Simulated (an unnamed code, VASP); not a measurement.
**Fe: VASP beside the unnamed code**

```
Fe
1.0
    -1.44300    1.44300    1.44300
     1.44300   -1.44300    1.44300
     1.44300    1.44300   -1.44300
Fe
1
Direct
  0.00000 0.00000 0.00000
```

Alike in both runs: task single point; functional PBE; k mesh 13 × 13 × 13; occupations gaussian, width 0.015 eV; collinear spin.

```csv
,VASP,unnamed code
version,VASP 6.6.1,unnamed code
potentials or method,"VASP PAW PBE potentials, release 64 (Fe_sv)",unnamed-code PAW
plane-wave cutoff (eV),690,420
valence electrons in the cell,16,16
```

```csv
,VASP,unnamed code,unnamed code less VASP
gap on the k mesh at the Fermi level (eV),none,none,-
pressure (GPa),-11.0,-9.6,+1.34
net moment per atom (μB),2.25,2.25,-0.006
size of the moment on the site where the two differ most (μB),2.27,2.31,+0.037
```

Site moments also hang on the region over which each program counts them. A gap of «none» marks a metal or a gap that the smearing closes. With one functional, cell and mesh, what is left measures potentials, basis and numerics.

Time and hardware:

- unnamed code: 2.6 s of wall time on 2 threads of an Intel Xeon at 2.7 GHz, started by `dft run input.yaml --threads 2 --pin off --max-ram 5632MiB --backend cpu --events-out ev --progress --plain --runs-dir out`.

Each run was timed once on a shared host, so it is rough. A run may also have computed things that aren't shown. The unnamed code was a development build.
